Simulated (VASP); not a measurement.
# PtSe (Fm-3m) in VASP: single point with PBEsol+D3(BJ)

Aim: the single point of PtSe with PBEsol+D3(BJ).

Everything below comes from runs of VASP 6.6.1. Logs are shortened: lines on timing, memory, paths and dates and some standing lists are left out, and cuts for length are marked.

**1. The cell of the first run**

The structure is cubic, space group Fm-3m (No. 225). The conventional cell has a = 5.212 Å, b = 5.212 Å, c = 5.212 Å, α = 90.00°, β = 90.00°, γ = 90.00°. Within 3.4 Å of Pt (site symmetry m-3m) lie 6 Se at 2.61 Å. Se (site symmetry m-3m) has 6 Pt at 2.61 Å within 3.4 Å.

**2. Single point, PBEsol+D3(BJ), collinear spin**

The input, INCAR:

```
SYSTEM = PtSe
  PREC = Accurate
  ENCUT = 500
  EDIFF = 1E-6
  ISMEAR = 0
  SIGMA = 0.05
  LREAL = .FALSE.
  LASPH = .TRUE.
  NELM = 200
  ALGO = Normal
  ISIF = 2
  LWAVE = .FALSE.
  LCHARG = .TRUE.
  ISPIN = 2
  MAGMOM = 2 0
  LORBIT = 11
  LMAXMIX = 4
  GGA = PS
  IVDW = 12
  LELF = .TRUE.
  LVHAR = .TRUE.
  NBANDS = 19
  GGA_COMPAT = .FALSE.
```

The input, KPOINTS:

```
Automatic mesh
0
G
  10 10 10
  0 0 0
```

The input, POSCAR:

```
PtSe
1.0
    0.0000000000      2.6058892385      2.6058892385
    2.6058892385      0.0000000000      2.6058892385
    2.6058892385      2.6058892385      0.0000000000
Pt Se
1 1
Direct
    0.5000000000      0.5000000000      0.5000000000
    0.0000000000      0.0000000000      0.0000000000
```

Potentials or basis: VASP PAW PBE potentials, release 64 (Pt, Se).

Command:

```sh
> cat potpaw_PBE.64/Pt/POTCAR potpaw_PBE.64/Se/POTCAR > POTCAR
> mpirun -np 1 vasp_std > vasp.out
```

OUTCAR:

```text
SYSTEM = PtSe
   PREC = Accurate
   ENCUT = 500
   EDIFF = 1E-6
   ISMEAR = 0
   LREAL = .FALSE.
   LASPH = .TRUE.
   NELM = 200
   ISIF = 2
   ISPIN = 2
   LORBIT = 11
   GGA = PS
   IVDW = 12
 IVDW          = 12

 ion  position               nearest neighbor table
   1  0.500  0.500  0.500-   2 2.61   2 2.61   2 2.61   2 2.61   2 2.61   2 2.61
   2  0.000  0.000  0.000-   1 2.61   1 2.61   1 2.61   1 2.61   1 2.61   1 2.61

  LATTYP: Found a face centered cubic cell.
 ALAT       =     5.2117784770

  Lattice vectors:

 A1 = (   0.0000000000,   2.6058892385,   2.6058892385)
 A2 = (   2.6058892385,   0.0000000000,   2.6058892385)
 A3 = (   2.6058892385,   2.6058892385,   0.0000000000)

Analysis of symmetry for initial positions (statically):
=====================================================================
 Subroutine PRICEL returns:
 Original cell was already a primitive cell.

 Routine SETGRP: Setting up the symmetry group for a
 face centered cubic supercell.

 Subroutine GETGRP returns: Found 48 space group operations
 (whereof 48 operations were pure point group operations)
 out of a pool of 48 trial point group operations.

The static configuration has the point symmetry O_h .

Analysis of symmetry for dynamics (positions and initial velocities):
=====================================================================
 Subroutine PRICEL returns:
 Original cell was already a primitive cell.

 Routine SETGRP: Setting up the symmetry group for a
 face centered cubic supercell.

 Subroutine GETGRP returns: Found 48 space group operations
 (whereof 48 operations were pure point group operations)
 out of a pool of 48 trial point group operations.

The dynamic configuration has the point symmetry O_h .

Analysis of structural, dynamic, and magnetic symmetry:
=====================================================================
 Subroutine PRICEL returns:
 Original cell was already a primitive cell.

 Routine SETGRP: Setting up the symmetry group for a
 face centered cubic supercell.

 Subroutine GETGRP returns: Found 48 space group operations
 (whereof 48 operations were pure point group operations)
 out of a pool of 48 trial point group operations.

The overall configuration has the point symmetry O_h .

 Subroutine INISYM returns: Found 48 space group operations
 (whereof 48 operations are pure point group operations),
 and found     1 'primitive' translations

----------------------------------------------------------------------------------------

                                     Primitive cell

  volume of cell :      35.3914

  direct lattice vectors                    reciprocal lattice vectors
     0.000000000  2.605889239  2.605889239    -0.191873082  0.191873082  0.191873082
     2.605889239  0.000000000  2.605889239     0.191873082 -0.191873082  0.191873082
     2.605889239  2.605889239  0.000000000     0.191873082  0.191873082 -0.191873082

  length of vectors
     3.685283903  3.685283903  3.685283903     0.332333927  0.332333927  0.332333927

  position of ions in fractional coordinates (direct lattice)
     0.500000000  0.500000000  0.500000000
     0.000000000  0.000000000  0.000000000

  ion indices of the primitive-cell ions
   primitive index   ion index
                 1           1
                 2           2

----------------------------------------------------------------------------------------

 KPOINTS: Automatic mesh

Automatic generation of k-mesh.
 Grid dimensions read from file:
 generate k-points for:   10   10   10

 Generating k-lattice:

  Cartesian coordinates                     Fractional coordinates (reciprocal lattice)
    -0.019187308  0.019187308  0.019187308     0.100000000  0.000000000  0.000000000
     0.019187308 -0.019187308  0.019187308     0.000000000  0.100000000  0.000000000
     0.019187308  0.019187308 -0.019187308     0.000000000  0.000000000  0.100000000

  Length of vectors
     0.033233393  0.033233393  0.033233393

  Shift w.r.t. Gamma in fractional coordinates (k-lattice)
     0.000000000  0.000000000  0.000000000

 Subroutine IBZKPT returns following result:
 ===========================================

 Found     47 irreducible k-points:

 Following reciprocal coordinates:
            Coordinates               Weight
  0.000000  0.000000  0.000000      1.000000
  0.100000  0.000000  0.000000      8.000000
  0.200000  0.000000  0.000000      8.000000
  0.300000  0.000000  0.000000      8.000000
  0.400000  0.000000  0.000000      8.000000
  0.500000  0.000000  0.000000      4.000000
[... 16 lines left out ...]
  0.300000  0.300000  0.000000      6.000000
  0.400000  0.300000  0.000000     24.000000
 [... further k-points ...]
   k-points           NKPTS =     47   k-points in BZ     NKDIM =     47   number of bands    NBANDS=     19
   number of dos      NEDOS =    301   number of ions     NIONS =      2
   total plane-waves  NPLWV =  21952
   dimension x,y,z NGX =    28 NGY =   28 NGZ =   28
   dimension x,y,z NGXF=    56 NGYF=   56 NGZF=   56
   ions per type =               1   1
   NGX,Y,Z   is equivalent  to a cutoff of  12.63, 12.63, 12.63 a.u.
   NGXF,Y,Z  is equivalent  to a cutoff of  25.26, 25.26, 25.26 a.u.
 SYSTEM =  PtSe
   PREC   = accura    normal or accurate (medium, high low for compatibility)
   ISTART =      0    job   : 0-new  1-cont  2-samecut
   ICHARG =      2    charge: 1-file 2-atom 10-const
   ISPIN  =      2    spin polarized calculation?
   LNONCOLLINEAR =      F non collinear calculations
   LSORBIT =      F    spin-orbit coupling
   LASPH  =      T    aspherical Exc in radial PAW
   ENCUT  =  500.0 eV  36.75 Ry    6.06 a.u.   6.72  6.72  6.72*2*pi/ulx,y,z
   NELM   =    200;   NELMIN=  2; NELMDL= -5     # of ELM steps
   EDIFF  = 0.1E-05   stopping-criterion for ELM
   LREAL  =      F    real-space projection
   EDIFFG = 0.1E-04   stopping-criterion for IOM
   NSW    =      0    number of steps for IOM
   IBRION =     -1    ionic relax: 0-MD 1-quasi-New 2-CG
   NFREE  =      0    steps in history (QN), initial steepest desc. (CG)
   ISIF   =      2    stress and relaxation
   ISYM   =      2    0-nonsym 1-usesym 2-fastsym
   POTIM  = 0.5000    time-step for ionic-motion
   TEBEG  =    0.0;   TEEND  =   0.0 temperature during run
   PSTRESS=    0.0 pullay stress
   NELECT =      16.0000    total number of electrons
   NUPDOWN=      -1.0000    fix difference up-down
   EMIN   =  10.00;   EMAX   =-10.00  energy-range for DOS
   EFERMI =   0.00;   METHOD = LEGACY
   ISMEAR =     0;   SIGMA  =   0.05  broadening in eV -4-tet -1-fermi 0-gaus
   EFERMI_NEDOS =   21; number of points for ismear=-14 and -15
   IALGO  =     38    algorithm
   IMIX   =      4    mixing-type and parameters
     AMIX     =   0.40;   BMIX     =  1.00
     AMIX_MAG =   1.60;   BMIX_MAG =  1.00
  volume/ion in A,a.u.               =      17.70       119.42
  Fermi-wavevector in a.u.,A,eV,Ry     =   1.256461  2.374366 21.479425  1.578693
  Thomas-Fermi vector in A             =   2.390167
   LORBIT       =     11    0 simple, 1 ext, 2 COOP (PROOUT), +10 PAW based schemes
   GGA     = PS    functional components
   LHFCALC =     F    Hartree Fock is set to
   AEXX    =    0.0000 exact exchange contribution
   IVDW    =    12    specifies the selected vdW correction
   LEPSILON=     F    determine dielectric tensor
   LRPA    =     F    only Hartree local field effects (RPA)
 spin polarized calculation
 Gauss-broadening in eV      SIGMA  =   0.05
  energy-cutoff  :      500.00
  volume of cell :       35.39
 maximum number of plane-waves:       934
   NGX = 13   NGY = 13   NGZ = 13

 number of electron      15.9999999 magnetization      -0.0003354

 number of electron      15.9999999 magnetization       0.0001422

 Free energy of the ion-electron system (eV)
  ---------------------------------------------------
  ext. energy  EPLUGINS =         0.00000000
  ---------------------------------------------------
  free energy    TOTEN  =       -10.89125629 eV

  energy without entropy =      -10.89019006  energy(sigma->0) =      -10.89072318

 E-fermi :   7.9860     XC(G=0): -11.8617

 val. band max:        7.9496784984   @ k =   0.4000   0.2000   0.0000
 cond. band min:       8.0035543351   @ k =   0.2000   0.1000   0.0000
 fundamental gap:      0.0538758367
 Fermi energy:         7.9860464241

 spin component 1

 k-point     1 :       0.0000    0.0000    0.0000
  band No.  band energies     occupation
      1      -7.6097      1.00000
      2       4.6272      1.00000
      3       4.6272      1.00000
      4       4.6272      1.00000
      5       4.6445      1.00000
      6       4.6445      1.00000
[... 11 lines left out ...]
     18      24.2692      0.00000
     19      24.2692      0.00000
[... 485 lines left out ...]
 k-point    24 :       0.4000    0.3000    0.0000
  band No.  band energies     occupation
      1      -6.2831      1.00000
      2       1.3781      1.00000
      3       3.3825      1.00000
      4       3.8281      1.00000
      5       4.5415      1.00000
      6       5.5020      1.00000
[... 11 lines left out ...]
     18      26.3785      0.00000
     19      27.1346      0.00000

 [... further k-points ...]

 spin component 2

 k-point     1 :       0.0000    0.0000    0.0000
  band No.  band energies     occupation
      1      -7.6097      1.00000
      2       4.6274      1.00000
      3       4.6274      1.00000
      4       4.6275      1.00000
      5       4.6443      1.00000
      6       4.6443      1.00000
[... 11 lines left out ...]
     18      24.2692      0.00000
     19      24.2692      0.00000
[... 485 lines left out ...]
 k-point    24 :       0.4000    0.3000    0.0000
  band No.  band energies     occupation
      1      -6.2831      1.00000
      2       1.3781      1.00000
      3       3.3827      1.00000
      4       3.8281      1.00000
      5       4.5417      1.00000
      6       5.5020      1.00000
[... 11 lines left out ...]
     18      26.3785      0.00000
     19      27.1347      0.00000

 [... further k-points ...]

------------------------ aborting loop because EDIFF is reached ----------------------------------------

 Edisp (eV)   -1.04981

 E8    (eV) :    -0.6925

  FORCE on cell =-STRESS in cart. coord.  units (eV):
  Direction    XX          YY          ZZ          XY          YZ          ZX
  --------------------------------------------------------------------------------------
  -------------------------------------------------------------------------------------
  Total      -1.08019    -1.08019    -1.08019     0.00000     0.00000    -0.00000
  in kB     -48.90053   -48.90053   -48.90053     0.00000     0.00000    -0.00000
  external pressure =      -48.90 kB  Pullay stress =        0.00 kB

 VOLUME and BASIS-vectors are now :
 -----------------------------------------------------------------------------
  energy-cutoff  :      500.00
  volume of cell :       35.39
      direct lattice vectors                 reciprocal lattice vectors
     0.000000000  2.605889239  2.605889239    -0.191873082  0.191873082  0.191873082
     2.605889239  0.000000000  2.605889239     0.191873082 -0.191873082  0.191873082
     2.605889239  2.605889239  0.000000000     0.191873082  0.191873082 -0.191873082

 POSITION                                       TOTAL-FORCE (eV/Angst)
 -----------------------------------------------------------------------------------
      2.60589      2.60589      2.60589        -0.000000     -0.000000     -0.000000
      0.00000      0.00000      0.00000         0.000000      0.000000      0.000000
 -----------------------------------------------------------------------------------
    total drift:                                0.000000      0.000000      0.000000

  FREE ENERGIE OF THE ION-ELECTRON SYSTEM (eV)
  ---------------------------------------------------
  free  energy   TOTEN  =       -11.9410648717 eV

  energy  without entropy=      -11.9399986381  energy(sigma->0) =      -11.94053175

 total charge

# of ion       s       p       d       tot
------------------------------------------
    1        0.642   0.424   8.202   9.267
    2        1.471   2.181   0.114   3.766
--------------------------------------------------
tot          2.113   2.605   8.315  13.034

 magnetization (x)

# of ion       s       p       d       tot
------------------------------------------
    1       -0.000  -0.000  -0.000  -0.000
    2       -0.000   0.000  -0.000   0.000
--------------------------------------------------
tot         -0.000   0.000  -0.000  -0.000
```

Wall time 70 s (1 thread of Intel Xeon 8481C, shared host); peak memory 0.21 GiB.

What came out:

```yaml
Free_energy: -11.9411 eV
Pressure: -4.9 GPa
Band_gap_on_the_k_mesh: zero (filled and empty bands overlap)
Net_moment: 0.00 μB per cell
Valence_electrons_inside_the_program's_atomic_spheres: Pt 9.27; Se 3.77
Dispersion_energy_per_atom: -0.525 eV
```

Caveat: the cell stands under tension; the PAW data sets were made with another functional, which shifts forces and pressure a little; spin-orbit coupling is left out, which moves the levels of the heavy elements.

The gap in the log of VASP goes by the Fermi energy; the results here count the filled bands.